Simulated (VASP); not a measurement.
Wanted: the native input for a VASP 6.6.1 run.

* Task: electric field gradients
* Functional: PBE
* Potentials or basis: VASP PAW PBE potentials, release 64 (Cu, H, C, I, N, O)
* Cutoff: 520 eV
* k mesh: 5 × 5 × 4
* Occupations: fermi-dirac, width 0.05 eV
* Spin: no spin polarisation
* Dipole correction: no
* Further INCAR settings: LREAL = Auto; ALGO = Normal; EDIFF = 1e-08; NBANDS = 84

The structure of Cu5H8C2I4N2O4 lies in POSCAR:

```
Cu5H8C2I4N2O4
1.0
    7.1656000000      0.0000000000      0.0000000000
    2.1142738656      6.9807466099      0.0000000000
    1.4659116497      1.2278950532      8.5189196254
Cu H C I N O
5 8 2 4 2 4
Direct
    0.1637200000      0.5200100000      0.5883000000
    0.8362800000      0.4799900000      0.4117000000
    0.3615300000      0.1385100000      0.5438600000
    0.6384700000      0.8614900000      0.4561400000
    0.0000000000      0.0000000000      0.0000000000
    0.7400000000      0.1400000000      0.1380000000
    0.2600000000      0.8600000000      0.8620000000
    0.6700000000      0.3320000000      0.0190000000
    0.3300000000      0.6680000000      0.9810000000
    0.2590000000      0.9120000000      0.1960000000
    0.7410000000      0.0880000000      0.8040000000
    0.0780000000      0.0960000000      0.2390000000
    0.9220000000      0.9040000000      0.7610000000
    0.3077000000      0.8875000000      0.5450000000
    0.6923000000      0.1125000000      0.4550000000
    0.3183300000      0.2504300000      0.8193600000
    0.6816700000      0.7495700000      0.1806400000
    0.2259200000      0.4016400000      0.3071900000
    0.7740800000      0.5983600000      0.6928100000
    0.2436000000      0.7615000000      0.5624000000
    0.7564000000      0.2385000000      0.4376000000
    0.1131000000      0.9662000000      0.2024000000
    0.8869000000      0.0338000000      0.7976000000
    0.7897000000      0.2381000000      0.0591000000
    0.2103000000      0.7619000000      0.9409000000
```

The input as run:

INCAR

```
SYSTEM = Cu5H8C2I4N2O4
PREC = Accurate
ENCUT = 520
EDIFF = 1E-8
ISMEAR = -1
SIGMA = 0.05
LREAL = Auto
LASPH = .TRUE.
NELM = 60
ALGO = Normal
ISIF = 2
LWAVE = .FALSE.
LCHARG = .FALSE.
GGA = PE
LEFG = .TRUE.
NBANDS = 84
KPAR = 4
```

KPOINTS

```
regular mesh
0
G
  5 5 4
  0 0 0
```

Potentials or basis: VASP PAW PBE potentials, release 64 (Cu, H, C, I, N, O).

The run is started by

```sh
$ cat potpaw_PBE.64/Cu/POTCAR potpaw_PBE.64/H/POTCAR potpaw_PBE.64/C/POTCAR potpaw_PBE.64/I/POTCAR potpaw_PBE.64/N/POTCAR potpaw_PBE.64/O/POTCAR > POTCAR
$ mpirun -np 4 vasp_std > vasp.out
```

It gave:

The pressure is 1.4 GPa. The largest force is 8.293 eV/Å and the band gap on the k mesh is zero (an odd number of electrons rules out a gap without spin polarisation). The largest electric field gradient by atom is Cu -45.1, -36.8, -12.2 (each value once); H +33.3, +34.5, +32.9, +32.3 (each value once); C -65.6; I +254.0, -225.6 (each value once); N -77.9; O -145.4, -157.6 (each value once) V/Å².

Caveat: without QUAD_EFG the Cq values of the log hold for a quadrupole moment of 1 mb, not for the nuclei; spin-orbit coupling is left out, which moves the levels of the heavy elements; an odd number of electrons without spin polarisation forces a metal; a magnetic or distorted state may lie lower.

It took 47 min on 4 MPI ranks on Intel(R) Xeon(R) Platinum 8259CL CPU @ 2.50GHz (Skylake/Cascade Lake) (shared host), peak memory 1.3 GiB a rank.
